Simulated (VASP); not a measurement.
# As in VASP: notebook, part 2 of 2

VASP 6.6.1.

## (3) Single point, PBE+D3(BJ) (a layer taken out of the bulk)

Contents of INCAR:

```
PREC = Accurate ; ENCUT = 400
EDIFF = 1E-6 ; ISMEAR = 0
SIGMA = 0.1 ; LREAL = False
LASPH = True ; NELM = 120
ALGO = Normal ; ISIF = 2
LWAVE = False ; LCHARG = False
LDIPOL = True ; IDIPOL = 3
DIPOL = 0.5 0.5 0.500 ; GGA = PE
IVDW = 12 ; NBANDS = 12
GGA_COMPAT = False ; NELMDL = -8
```

Contents of KPOINTS:

```
regular mesh
0
Gamma
  6 6 1
```

Contents of POSCAR:

```
As
1.0
    3.7828760061      0.0000000000      0.0000000000
   -1.8914380030      3.2760667206      0.0000000000
    0.0000000000      0.0000000000     28.5738425880
As
2
Direct
    0.3333333333      0.6666666667      0.4774807800
    0.6666666667      0.3333333333      0.5225192200
```

Potentials or basis: VASP PAW PBE potentials, release 64 (As).

Command:

```bash
$ cat potpaw_PBE.64/As/POTCAR > POTCAR
$ mpirun -np 1 vasp_std > vasp.out
```

OUTCAR:

```text
PREC = Accurate
   ENCUT = 400
   EDIFF = 1E-6
   ISMEAR = 0
   LREAL = False
   LASPH = True
   NELM = 120
   ISIF = 2
   GGA = PE
   IVDW = 12
   NELMDL = -8
 IVDW          = 12

 ion  position               nearest neighbor table
   1  0.333  0.667  0.477-   2 2.53   2 2.53   2 2.53
   2  0.667  0.333  0.523-   1 2.53   1 2.53   1 2.53

  LATTYP: Found a hexagonal cell.
 ALAT       =     3.7828760061
 C/A-ratio  =     7.5534705716

  Lattice vectors:

 A1 = (   3.7828760061,   0.0000000000,   0.0000000000)
 A2 = (  -1.8914380030,   3.2760667206,   0.0000000000)
 A3 = (   0.0000000000,   0.0000000000,  28.5738425880)

Analysis of symmetry for initial positions (statically):
=====================================================================
 Subroutine PRICEL returns:
 Original cell was already a primitive cell.

 Routine SETGRP: Setting up the symmetry group for a
 hexagonal supercell.

 Subroutine GETGRP returns: Found 12 space group operations
 (whereof 12 operations were pure point group operations)
 out of a pool of 24 trial point group operations.

The static configuration has the point symmetry D_3d.

Analysis of symmetry for dynamics (positions and initial velocities):
=====================================================================
 Subroutine PRICEL returns:
 Original cell was already a primitive cell.

 Routine SETGRP: Setting up the symmetry group for a
 hexagonal supercell.

 Subroutine GETGRP returns: Found 12 space group operations
 (whereof 12 operations were pure point group operations)
 out of a pool of 24 trial point group operations.

The dynamic configuration has the point symmetry D_3d.

 Subroutine INISYM returns: Found 12 space group operations
 (whereof 12 operations are pure point group operations),
 and found     1 'primitive' translations

----------------------------------------------------------------------------------------

                                     Primitive cell

  volume of cell :     354.1143

  direct lattice vectors                    reciprocal lattice vectors
     3.782876006  0.000000000  0.000000000     0.264349135  0.152622044  0.000000000
    -1.891438003  3.276066721  0.000000000     0.000000000  0.305244089  0.000000000
     0.000000000  0.000000000 28.573842588     0.000000000  0.000000000  0.034997043

  length of vectors
     3.782876006  3.782876006 28.573842588     0.305244088  0.305244089  0.034997043

  position of ions in fractional coordinates (direct lattice)
     0.333333333  0.666666667  0.477480780
     0.666666667  0.333333333  0.522519220

  ion indices of the primitive-cell ions
   primitive index   ion index
                 1           1
                 2           2

----------------------------------------------------------------------------------------

 KPOINTS: regular mesh

Automatic generation of k-mesh.
 Grid dimensions read from file:
 generate k-points for:    6    6    1

 Generating k-lattice:

  Cartesian coordinates                     Fractional coordinates (reciprocal lattice)
     0.044058189  0.025437007  0.000000000     0.166666667  0.000000000  0.000000000
     0.000000000  0.050874015  0.000000000     0.000000000  0.166666667  0.000000000
     0.000000000  0.000000000  0.034997043     0.000000000  0.000000000  1.000000000

  Length of vectors
     0.050874015  0.050874015  0.034997043
[... 26 lines left out ...]
 SYSTEM =  unknown system
   PREC   = accura    normal or accurate (medium, high low for compatibility)
   ISTART =      0    job   : 0-new  1-cont  2-samecut
   ICHARG =      2    charge: 1-file 2-atom 10-const
   ISPIN  =      1    spin polarized calculation?
   LNONCOLLINEAR =      F non collinear calculations
   LSORBIT =      F    spin-orbit coupling
   LASPH  =      T    aspherical Exc in radial PAW
   ENCUT  =  400.0 eV  29.40 Ry    5.42 a.u.   6.17  6.17 46.60*2*pi/ulx,y,z
   NELM   =    120;   NELMIN=  2; NELMDL= -8     # of ELM steps
   EDIFF  = 0.1E-05   stopping-criterion for ELM
   LREAL  =      F    real-space projection
   EDIFFG = 0.1E-04   stopping-criterion for IOM
   NSW    =      0    number of steps for IOM
   IBRION =     -1    ionic relax: 0-MD 1-quasi-New 2-CG
   NFREE  =      0    steps in history (QN), initial steepest desc. (CG)
   ISIF   =      2    stress and relaxation
   ISYM   =      2    0-nonsym 1-usesym 2-fastsym
   POTIM  = 0.5000    time-step for ionic-motion
   TEBEG  =    0.0;   TEEND  =   0.0 temperature during run
   PSTRESS=    0.0 pullay stress
   NELECT =      10.0000    total number of electrons
   NUPDOWN=      -1.0000    fix difference up-down
   EMIN   =  10.00;   EMAX   =-10.00  energy-range for DOS
   EFERMI =   0.00;   METHOD = LEGACY
   ISMEAR =     0;   SIGMA  =   0.10  broadening in eV -4-tet -1-fermi 0-gaus
   EFERMI_NEDOS =   21; number of points for ismear=-14 and -15
   IALGO  =     38    algorithm
   IMIX   =      4    mixing-type and parameters
     AMIX     =   0.40;   BMIX     =  1.00
     AMIX_MAG =   1.60;   BMIX_MAG =  1.00
  volume/ion in A,a.u.               =     177.06      1194.84
  Fermi-wavevector in a.u.,A,eV,Ry     =   0.498533  0.942090  3.381522  0.248535
  Thomas-Fermi vector in A             =   1.505569
   LORBIT       =      0    0 simple, 1 ext, 2 COOP (PROOUT), +10 PAW based schemes
   GGA     = PE    functional components
   LHFCALC =     F    Hartree Fock is set to
   AEXX    =    0.0000 exact exchange contribution
   IVDW    =    12    specifies the selected vdW correction
   LEPSILON=     F    determine dielectric tensor
   LRPA    =     F    only Hartree local field effects (RPA)
 non-spin polarized calculation
 Gauss-broadening in eV      SIGMA  =   0.10
  energy-cutoff  :      400.00
  volume of cell :      354.11
 maximum number of plane-waves:      6456
 NGX is ok and might be reduce to    28

 dipolmoment           0.000000      0.000000     -0.000000 electrons x Angstroem

 number of electron      10.0000002 magnetization

 dipolmoment           0.000000      0.000000      0.000000 electrons x Angstroem

 Free energy of the ion-electron system (eV)
  ---------------------------------------------------
  ext. energy  EPLUGINS =         0.00000000
  ---------------------------------------------------
  free energy    TOTEN  =        -9.20338698 eV

  energy without entropy =       -9.20338698  energy(sigma->0) =       -9.20338698

 E-fermi :  -3.7847     XC(G=0):  -1.7619

 val. band max:       -4.2041438325   @ k =   0.1667   0.0000   0.0000
 cond. band min:      -3.3861657782   @ k =   0.0000   0.0000   0.0000
 fundamental gap:      0.8179780543
 Fermi energy:        -3.7847147652

 k-point     1 :       0.0000    0.0000    0.0000
  band No.  band energies     occupation
      1     -17.3775      2.00000
      2     -11.0529      2.00000
      3      -4.9275      2.00000
      4      -4.9275      2.00000
      5      -4.2239      2.00000
      6      -3.3862      0.00000
      7      -1.2490      0.00000
      8      -1.2490      0.00000
      9       0.7292      0.00000
     10       0.9362      0.00000
     11       1.3137      0.00000
     12       1.5494      0.00000
[... 76 lines left out ...]
 k-point     7 :       0.3333    0.3333    0.0000
  band No.  band energies     occupation
      1     -14.2763      2.00000
      2     -14.2763      2.00000
      3      -8.4924      2.00000
      4      -6.0046      2.00000
      5      -6.0046      2.00000
      6      -1.7738      0.00000
      7       0.2904      0.00000
      8       0.2904      0.00000
      9       3.5617      0.00000
     10       3.8259      0.00000
     11       3.8259      0.00000
     12       4.8247      0.00000

------------------------ aborting loop because EDIFF is reached ----------------------------------------

 vacuum level on the upper side and lower side of the slab       (xc-potential included)        -0.007        -0.007

 Edisp (eV)   -0.37753

 E8    (eV) :    -0.1717

  FORCE on cell =-STRESS in cart. coord.  units (eV):
  Direction    XX          YY          ZZ          XY          YZ          ZX
  --------------------------------------------------------------------------------------
  -------------------------------------------------------------------------------------
  Total      -1.85278    -1.85278     0.90687    -0.00000     0.00000    -0.00000
  in kB      -8.38282    -8.38282     4.10309    -0.00000     0.00000    -0.00000
  external pressure =       -4.22 kB  Pullay stress =        0.00 kB

 VOLUME and BASIS-vectors are now :
 -----------------------------------------------------------------------------
  energy-cutoff  :      400.00
  volume of cell :      354.11
      direct lattice vectors                 reciprocal lattice vectors
     3.782876006  0.000000000  0.000000000     0.264349135  0.152622044  0.000000000
    -1.891438003  3.276066721  0.000000000     0.000000000  0.305244089  0.000000000
     0.000000000  0.000000000 28.573842588     0.000000000  0.000000000  0.034997043

 POSITION                                       TOTAL-FORCE (eV/Angst)
 -----------------------------------------------------------------------------------
     -0.00000      2.18404     13.64346        -0.000000      0.000000     -0.710035
      1.89144      1.09202     14.93038         0.000000     -0.000000      0.710035
 -----------------------------------------------------------------------------------
    total drift:                                0.000000     -0.000000      0.000000

  FREE ENERGIE OF THE ION-ELECTRON SYSTEM (eV)
  ---------------------------------------------------
  free  energy   TOTEN  =        -9.5809130917 eV

  energy  without entropy=       -9.5809130913  energy(sigma->0) =       -9.58091309

 vacuum level on the upper side and lower side of the slab         1.213         1.213
```

stdout:

```text
POSCAR found type information on POSCAR As
 POSCAR found :  1 types and       2 ions
 scaLAPACK will be used
 LDA part: xc-table for (Slater+PW92), standard interpolation
 POSCAR, INCAR and KPOINTS ok, starting setup
 FFT: planning ... GRIDC
 FFT: planning ... GRID_SOFT
 FFT: planning ... GRID
 WAVECAR not read
 entering main loop
```

It took 40 s on 1 thread of Intel Xeon 8481C, shared host; peak memory 0.35 GiB.

Results:

```yaml
Free_energy: -9.5809 eV
Largest_force: 0.710 eV/Å
Band_gap_on_the_k_mesh: 0.82 eV (least direct gap 0.84 eV)
Dispersion_energy_per_atom: -0.189 eV
```

Forces on the atoms (eV/Å):
```
As   0.000  0.000 -0.710
As   0.000  0.000  0.710
```

Levels at points of the mesh, in eV from the valence-band top:
```csv
k point,band 3,band 4,band 5,band 6,band 7,band 8
"(0.00, 0.00, 0.00)",-0.72,-0.72,-0.02,0.82,2.96,2.96
"(0.50, 0.00, 0.00)",-3.13,-2.31,-1.27,1.55,3.52,4.36
```

Caveat: the cell differs from its parent crystal (a layer taken out of the bulk).
